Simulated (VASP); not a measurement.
# Na (Im-3m) in VASP: a series of runs

Runs on Na. Level: PBE+D3(BJ). Tasks: single point, relaxation of cell and atoms.

All numbers are computed with VASP 6.6.1; they aren't measurements. Logs are shortened: lines on timing, memory, paths and dates and some standing lists are left out, and cuts for length are marked.

## Step 1: The cell of the first run

Symmetry: Im-3m, No. 229, cubic system. Conventional cell: a = 4.079 Å, b = 4.079 Å, c = 4.079 Å, α = 90.00°, β = 90.00°, γ = 90.00°. Na (site symmetry m-3m) has 14 Na at 3.53 to 4.08 Å within 4.6 Å.

## Step 2: Single point, PBE+D3(BJ)

INCAR reads:

```
SYSTEM = Na
PREC     = Accurate       ! precision mode
ENCUT    = 500            ! plane-wave cutoff, eV
EDIFF    = 1E-6           ! SCF threshold, eV
ISMEAR   = 0              ! smearing method
SIGMA    = 0.1            ! smearing width, eV
LREAL    = .False.        ! projectors in reciprocal space
LASPH    = .True.         ! aspherical terms in the spheres
NELM     = 120            ! most SCF steps
ALGO     = Normal         ! electronic algorithm
ISIF     = 2              ! what is computed and relaxed
LWAVE    = .False.        ! write WAVECAR
LCHARG   = .True.         ! write CHGCAR
GGA      = PE             ! functional
IVDW     = 12             ! dispersion correction
LELF     = .True.         ! ELF
LVHAR    = .True.       
NBANDS   = 10             ! bands
GGA_COMPAT= .False.
```

KPOINTS reads:

```
regular mesh
0
Gamma
  14 14 14
  0 0 0
```

POSCAR reads:

```
Na
1.0
   -2.0394962371      2.0394962371      2.0394962371
    2.0394962371     -2.0394962371      2.0394962371
    2.0394962371      2.0394962371     -2.0394962371
Na
1
Direct
    0.0000000000      0.0000000000      0.0000000000
```

Potentials or basis: VASP PAW PBE potentials, release 64 (Na_pv).

Started as:

```console
> cat potpaw_PBE.64/Na_pv/POTCAR > POTCAR
> mpirun -np 1 vasp_std > vasp.out
```

OUTCAR:

```text
SYSTEM = Na
   PREC = Accurate
   ENCUT = 500
   EDIFF = 1E-6
   ISMEAR = 0
   LREAL = .False.
   LASPH = .True.
   NELM = 120
   ISIF = 2
   GGA = PE
   IVDW = 12
 IVDW          = 12

 ion  position               nearest neighbor table
   1  0.000  0.000  0.000-

  LATTYP: Found a body centered cubic cell.
 ALAT       =     4.0789924742

  Lattice vectors:

 A1 = (  -2.0394962371,   2.0394962371,   2.0394962371)
 A2 = (   2.0394962371,  -2.0394962371,   2.0394962371)
 A3 = (   2.0394962371,   2.0394962371,  -2.0394962371)

Analysis of symmetry for initial positions (statically):
=====================================================================
 Subroutine PRICEL returns:
 Original cell was already a primitive cell.

 Routine SETGRP: Setting up the symmetry group for a
 body centered cubic supercell.

 Subroutine GETGRP returns: Found 48 space group operations
 (whereof 48 operations were pure point group operations)
 out of a pool of 48 trial point group operations.

The static configuration has the point symmetry O_h .

Analysis of symmetry for dynamics (positions and initial velocities):
=====================================================================
 Subroutine PRICEL returns:
 Original cell was already a primitive cell.

 Routine SETGRP: Setting up the symmetry group for a
 body centered cubic supercell.

 Subroutine GETGRP returns: Found 48 space group operations
 (whereof 48 operations were pure point group operations)
 out of a pool of 48 trial point group operations.

The dynamic configuration has the point symmetry O_h .

 Subroutine INISYM returns: Found 48 space group operations
 (whereof 48 operations are pure point group operations),
 and found     1 'primitive' translations

----------------------------------------------------------------------------------------

                                     Primitive cell

  volume of cell :      33.9335

  direct lattice vectors                    reciprocal lattice vectors
    -2.039496237  2.039496237  2.039496237     0.000000000  0.245158579  0.245158579
     2.039496237 -2.039496237  2.039496237     0.245158579  0.000000000  0.245158579
     2.039496237  2.039496237 -2.039496237     0.245158579  0.245158579  0.000000000

  length of vectors
     3.532511105  3.532511105  3.532511105     0.346706588  0.346706588  0.346706588

  position of ions in fractional coordinates (direct lattice)
     0.000000000  0.000000000  0.000000000

  ion indices of the primitive-cell ions
   primitive index   ion index
                 1           1

----------------------------------------------------------------------------------------

 KPOINTS: regular mesh

Automatic generation of k-mesh.
 Grid dimensions read from file:
 generate k-points for:   14   14   14

 Generating k-lattice:

  Cartesian coordinates                     Fractional coordinates (reciprocal lattice)
     0.000000000  0.017511327  0.017511327     0.071428571  0.000000000  0.000000000
     0.017511327  0.000000000  0.017511327     0.000000000  0.071428571  0.000000000
     0.017511327  0.017511327  0.000000000     0.000000000  0.000000000  0.071428571

  Length of vectors
     0.024764756  0.024764756  0.024764756

  Shift w.r.t. Gamma in fractional coordinates (k-lattice)
     0.000000000  0.000000000  0.000000000

 Subroutine IBZKPT returns following result:
 ===========================================

 Found    104 irreducible k-points:

 Following reciprocal coordinates:
            Coordinates               Weight
  0.000000  0.000000  0.000000      1.000000
  0.071429  0.000000  0.000000     12.000000
  0.142857  0.000000  0.000000     12.000000
  0.214286  0.000000  0.000000     12.000000
  0.285714  0.000000  0.000000     12.000000
  0.357143  0.000000  0.000000     12.000000
[... 16 lines left out ...]
  0.285714  0.285714  0.000000     24.000000
  0.357143  0.285714  0.000000     24.000000
 [... further k-points ...]
   k-points           NKPTS =    104   k-points in BZ     NKDIM =    104   number of bands    NBANDS=     10
   number of dos      NEDOS =    301   number of ions     NIONS =      1
   total plane-waves  NPLWV =  21952
   dimension x,y,z NGX =    28 NGY =   28 NGZ =   28
   dimension x,y,z NGXF=    56 NGYF=   56 NGZF=   56
   ions per type =               1
   NGX,Y,Z   is equivalent  to a cutoff of  13.18, 13.18, 13.18 a.u.
   NGXF,Y,Z  is equivalent  to a cutoff of  26.35, 26.35, 26.35 a.u.
 SYSTEM =  Na
   PREC   = accura    normal or accurate (medium, high low for compatibility)
   ISTART =      0    job   : 0-new  1-cont  2-samecut
   ICHARG =      2    charge: 1-file 2-atom 10-const
   ISPIN  =      1    spin polarized calculation?
   LNONCOLLINEAR =      F non collinear calculations
   LSORBIT =      F    spin-orbit coupling
   LASPH  =      T    aspherical Exc in radial PAW
   ENCUT  =  500.0 eV  36.75 Ry    6.06 a.u.   6.44  6.44  6.44*2*pi/ulx,y,z
   NELM   =    120;   NELMIN=  2; NELMDL= -5     # of ELM steps
   EDIFF  = 0.1E-05   stopping-criterion for ELM
   LREAL  =      F    real-space projection
   EDIFFG = 0.1E-04   stopping-criterion for IOM
   NSW    =      0    number of steps for IOM
   IBRION =     -1    ionic relax: 0-MD 1-quasi-New 2-CG
   NFREE  =      0    steps in history (QN), initial steepest desc. (CG)
   ISIF   =      2    stress and relaxation
   ISYM   =      2    0-nonsym 1-usesym 2-fastsym
   POTIM  = 0.5000    time-step for ionic-motion
   TEBEG  =    0.0;   TEEND  =   0.0 temperature during run
   PSTRESS=    0.0 pullay stress
   NELECT =       7.0000    total number of electrons
   NUPDOWN=      -1.0000    fix difference up-down
   EMIN   =  10.00;   EMAX   =-10.00  energy-range for DOS
   EFERMI =   0.00;   METHOD = LEGACY
   ISMEAR =     0;   SIGMA  =   0.10  broadening in eV -4-tet -1-fermi 0-gaus
   EFERMI_NEDOS =   21; number of points for ismear=-14 and -15
   IALGO  =     38    algorithm
   IMIX   =      4    mixing-type and parameters
     AMIX     =   0.40;   BMIX     =  1.00
     AMIX_MAG =   1.60;   BMIX_MAG =  1.00
  volume/ion in A,a.u.               =      33.93       228.99
  Fermi-wavevector in a.u.,A,eV,Ry     =   0.967308  1.827946 12.730754  0.935684
  Thomas-Fermi vector in A             =   2.097182
   LORBIT       =      0    0 simple, 1 ext, 2 COOP (PROOUT), +10 PAW based schemes
   GGA     = PE    functional components
   LHFCALC =     F    Hartree Fock is set to
   AEXX    =    0.0000 exact exchange contribution
   IVDW    =    12    specifies the selected vdW correction
   LEPSILON=     F    determine dielectric tensor
   LRPA    =     F    only Hartree local field effects (RPA)
 non-spin polarized calculation
 Gauss-broadening in eV      SIGMA  =   0.10
  energy-cutoff  :      500.00
  volume of cell :       33.93
 maximum number of plane-waves:       897
 NGX is ok and might be reduce to    28

 number of electron       6.9999999 magnetization

 Free energy of the ion-electron system (eV)
  ---------------------------------------------------
  ext. energy  EPLUGINS =         0.00000000
  ---------------------------------------------------
  free energy    TOTEN  =        -1.30507475 eV

  energy without entropy =       -1.30212438  energy(sigma->0) =       -1.30359957

 E-fermi :   0.5714     XC(G=0):  -6.7375

 val. band max:        0.5439866042   @ k =  -0.3571   0.4286   0.1429
 cond. band min:       0.6285985183   @ k =   0.3571   0.0714   0.0714
 fundamental gap:      0.0846119140
 Fermi energy:         0.5713946898

 k-point     1 :       0.0000    0.0000    0.0000
  band No.  band energies     occupation
      1     -24.2422      2.00000
      2     -24.2422      2.00000
      3     -24.2422      2.00000
      4      -2.8735      2.00000
      5      12.9144      0.00000
      6      12.9144      0.00000
      7      12.9144      0.00000
      8      13.9672      0.00000
      9      13.9672      0.00000
     10      14.5636      0.00000

 k-point     2 :       0.0714    0.0000    0.0000
  band No.  band energies     occupation
      1     -24.2446      2.00000
      2     -24.2430      2.00000
      3     -24.2422      2.00000
      4      -2.7777      2.00000
      5      11.6812      0.00000
      6      12.3003      0.00000
      7      12.5940      0.00000
      8      13.2301      0.00000
      9      13.4311      0.00000
     10      14.9961      0.00000

 k-point     3 :       0.1429    0.0000    0.0000
  band No.  band energies     occupation
      1     -24.2514      2.00000
      2     -24.2452      2.00000
      3     -24.2421      2.00000
      4      -2.4916      2.00000
      5       9.7192      0.00000
      6      11.3989      0.00000
      7      12.0013      0.00000
      8      12.3723      0.00000
      9      13.1771      0.00000
     10      15.1723      0.00000

 k-point     4 :       0.2143    0.0000    0.0000
  band No.  band energies     occupation
      1     -24.2612      2.00000
      2     -24.2485      2.00000
      3     -24.2421      2.00000
      4      -2.0187      2.00000
      5       7.8299      0.00000
      6      10.6103      0.00000
      7      11.4370      0.00000
      8      11.6564      0.00000
      9      12.7802      0.00000
     10      15.4946      0.00000
[... 222 lines left out ...]
 k-point    22 :       0.3571    0.2143    0.0000
  band No.  band energies     occupation
      1     -24.2838      2.00000
      2     -24.2652      2.00000
      3     -24.2471      2.00000
      4       1.5692      0.00000
      5       2.9049      0.00000
      6       5.4591      0.00000
      7       9.2880      0.00000
      8      12.6201      0.00000
      9      14.9627      0.00000
     10      15.8647      0.00000

 k-point    23 :       0.2857    0.2857    0.0000
  band No.  band energies     occupation
      1     -24.2811      2.00000
      2     -24.2680      2.00000
      3     -24.2478      2.00000
      4       1.4981      0.00000
      5       3.6431      0.00000
      6       4.5533      0.00000
      7       9.1988      0.00000
      8      13.3074      0.00000
      9      14.2106      0.00000
     10      16.2791      0.00000

 k-point    24 :       0.3571    0.2857    0.0000
  band No.  band energies     occupation
      1     -24.2791      2.00000
      2     -24.2716      2.00000
      3     -24.2481      2.00000
      4       2.3800      0.00000
      5       2.8376      0.00000
      6       4.2352      0.00000
      7       9.1123      0.00000
      8      13.4996      0.00000
      9      14.4351      0.00000
     10      15.7507      0.00000

 [... further k-points ...]

------------------------ aborting loop because EDIFF is reached ----------------------------------------

 Edisp (eV)   -0.16789

 E8    (eV) :    -0.0817

  FORCE on cell =-STRESS in cart. coord.  units (eV):
  Direction    XX          YY          ZZ          XY          YZ          ZX
  --------------------------------------------------------------------------------------
  -------------------------------------------------------------------------------------
  Total      -0.00917    -0.00917    -0.00917     0.00000     0.00000     0.00000
  in kB      -0.43280    -0.43280    -0.43280     0.00000     0.00000     0.00000
  external pressure =       -0.43 kB  Pullay stress =        0.00 kB

 VOLUME and BASIS-vectors are now :
 -----------------------------------------------------------------------------
  energy-cutoff  :      500.00
  volume of cell :       33.93
      direct lattice vectors                 reciprocal lattice vectors
    -2.039496237  2.039496237  2.039496237     0.000000000  0.245158579  0.245158579
     2.039496237 -2.039496237  2.039496237     0.245158579  0.000000000  0.245158579
     2.039496237  2.039496237 -2.039496237     0.245158579  0.245158579  0.000000000

 POSITION                                       TOTAL-FORCE (eV/Angst)
 -----------------------------------------------------------------------------------
      0.00000      0.00000      0.00000        -0.000000      0.000000      0.000000
 -----------------------------------------------------------------------------------
    total drift:                               -0.000000     -0.000000     -0.000000

  FREE ENERGIE OF THE ION-ELECTRON SYSTEM (eV)
  ---------------------------------------------------
  free  energy   TOTEN  =        -1.4729647795 eV

  energy  without entropy=       -1.4700144057  energy(sigma->0) =       -1.47148959
```

Run time: 36 s. Hardware: 1 thread of Intel Xeon 8259CL, shared host; peak memory 0.17 GiB.

Results:

- Free energy: -1.4730 eV
- Pressure: 0.0 GPa
- Band gap on the k mesh: zero (an odd number of electrons rules out a gap without spin polarisation)
- Dispersion energy per atom: -0.168 eV

Levels at points of the mesh, in eV from the Fermi level:
```csv
k point,band 1,band 2,band 3,band 4,band 5,band 6
"(0.00, 0.00, 0.00)",-24.81,-24.81,-24.81,-3.44,12.34,12.34
"(0.50, 0.00, 0.00)",-24.86,-24.83,-24.81,0.81,1.34,8.60
"(0.50, 0.50, 0.50)",-24.85,-24.85,-24.85,4.69,4.69,5.24
```

## Step 3: Single point, PBE+D3(BJ)

INCAR reads:

```
  ALGO = Normal
  EDIFF = 1E-6
  ENCUT = 500
  GGA = PE
  GGA_COMPAT = False
  ISIF = 2
  ISMEAR = 0
  IVDW = 12
  LASPH = True
  LCHARG = False
  LREAL = False
  LWAVE = False
  NBANDS = 10
  NELM = 120
  PREC = Accurate
  SIGMA = 0.1
```

KPOINTS reads:

```
k-points
0
Gamma
  14 14 14
```

POSCAR is that of step 2.

Potentials or basis: VASP PAW PBE potentials, release 64 (Na_pv).

Started as:

```console
> cat potpaw_PBE.64/Na_pv/POTCAR > POTCAR
> mpirun -np 1 vasp_std > vasp.out
```

Wall time 36 s (1 thread of Intel Xeon 8259CL, shared host); peak memory 0.17 GiB.

It converged, with:

* Free energy: -1.4730 eV
* Pressure: 0.0 GPa
* Band gap on the k mesh: zero (an odd number of electrons rules out a gap without spin polarisation)
* Dispersion energy per atom: -0.168 eV

Levels at points of the mesh, in eV from the Fermi level:
| k point | band 1 | band 2 | band 3 | band 4 | band 5 | band 6 | band 7 | band 8 |
| --- | --- | --- | --- | --- | --- | --- | --- | --- |
| (0.00, 0.00, 0.00) | -24.81 | -24.81 | -24.81 | -3.44 | 12.34 | 12.34 | 12.34 | 13.40 |
| (0.50, 0.00, 0.00) | -24.86 | -24.83 | -24.81 | 0.81 | 1.34 | 8.60 | 9.81 | 9.81 |
| (0.50, 0.50, 0.50) | -24.85 | -24.85 | -24.85 | 4.69 | 4.69 | 5.24 | 5.24 | 5.24 |

(Continued in part 2 of 2.)

The gap in the log of VASP goes by the Fermi energy; the results here count the filled bands.